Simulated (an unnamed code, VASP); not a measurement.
Two plane-wave programs on Al2O3

The input INCAR:

```
SYSTEM = Al2O3
ALGO = Normal
EDIFF = 1E-7
ENCUT = 520
GGA = PS
ISIF = 2
ISMEAR = 0
LASPH = .TRUE.
LCHARG = .TRUE.
LELF = .TRUE.
LREAL = .FALSE.
LVHAR = .TRUE.
LWAVE = .FALSE.
NBANDS = 35
NELM = 80
PREC = Accurate
SIGMA = 0.05
```

Contents of KPOINTS:

```
k-points
0
G
  6 6 6
  0 0 0
```

POSCAR

```
Al2O3
1.0
    2.3358509594      1.3486041802      4.5284363933
   -2.3358509594      1.3486041802      4.5284363933
    0.0000000000     -2.6972083604      4.5284363933
Al O
4 6
Direct
    0.8558773135      0.8558773135      0.8558773135
    0.6441226865      0.6441226865      0.6441226865
    0.1441226865      0.1441226865      0.1441226865
    0.3558773135      0.3558773135      0.3558773135
    0.0558571577      0.4441428423      0.7500000000
    0.7500000000      0.0558571577      0.4441428423
    0.4441428423      0.7500000000      0.0558571577
    0.9441428423      0.5558571577      0.2500000000
    0.2500000000      0.9441428423      0.5558571577
    0.5558571577      0.2500000000      0.9441428423
```

Input for the unnamed code:

```yaml
crystal:
  lattice:
    - [2.3358509594, 1.3486041802, 4.5284363933]
    - [-2.3358509594, 1.3486041802, 4.5284363933]
    - [0.0, -2.6972083604, 4.5284363933]
  atoms:
    - { symbol: Al, position: [0.8558773135, 0.8558773135, 0.8558773135] }
    - { symbol: Al, position: [0.6441226865, 0.6441226865, 0.6441226865] }
    - { symbol: Al, position: [0.1441226865, 0.1441226865, 0.1441226865] }
    - { symbol: Al, position: [0.3558773135, 0.3558773135, 0.3558773135] }
    - { symbol: O, position: [0.0558571577, 0.4441428423, 0.75] }
    - { symbol: O, position: [0.75, 0.0558571577, 0.4441428423] }
    - { symbol: O, position: [0.4441428423, 0.75, 0.0558571577] }
    - { symbol: O, position: [0.9441428423, 0.5558571577, 0.25] }
    - { symbol: O, position: [0.25, 0.9441428423, 0.5558571577] }
    - { symbol: O, position: [0.5558571577, 0.25, 0.9441428423] }
basis:
  ecutwfc: 520.0
kpoints:
  mp_grid: { grid: [6, 6, 6] }
hamiltonian:
  xc: pbesol
  pseudopotentials: { kind: paw, paw: { folder: soft_1 } }
scf:
  occupations: { method: gaussian, width: 0.05 }
output:
  forces: true
  stress: true
  eigenvalues: true
```

Alike in both runs: task single point; functional PBEsol; k mesh 6 × 6 × 6; occupations gaussian, width 0.05 eV; no spin polarisation.

|  | VASP | unnamed code |
| --- | --- | --- |
| version | VASP 6.6.1 | unnamed code |
| potentials or method | VASP PAW PBE potentials, release 64 (Al, O) | scalar-relativistic, plane waves, PAW |
| plane-wave cutoff (eV) | 520 | 520 |
| valence electrons in the cell | 48 | 48 |

|  | VASP | unnamed code | unnamed code less VASP |
| --- | --- | --- | --- |
| gap on the k mesh at the Fermi level (eV) | 5.77 | 5.76 | -0.008 |
| least direct gap on the mesh (eV) | 5.77 | 5.76 | -0.008 |
| pressure (GPa) | 2.5 | 2.3 | -0.17 |
| traceless stress, the component that is largest in VASP (GPa) | -19.54 | -19.41 | +0.130 |
| rms of the force components (eV/Å) | 0.399 | 0.394 | -0.0057 |

VASP's potentials were made for PBE, not for PBEsol, and the unnamed code warns of the same on its side. Atom by atom the forces differ by 0.008 eV/Å (rms over components).

Cost of the runs:

- unnamed code: 7.7 s of wall time on 2 threads of an Arm Neoverse N1, started by `dft run input.yaml --threads 2 --pin off --max-ram 4096MiB --backend cpu --events-out ev --progress --plain --runs-dir out`.

Each time is that of a single run on a shared host, so it is rough. A time includes anything else that the run computed. The unnamed code was a development build.
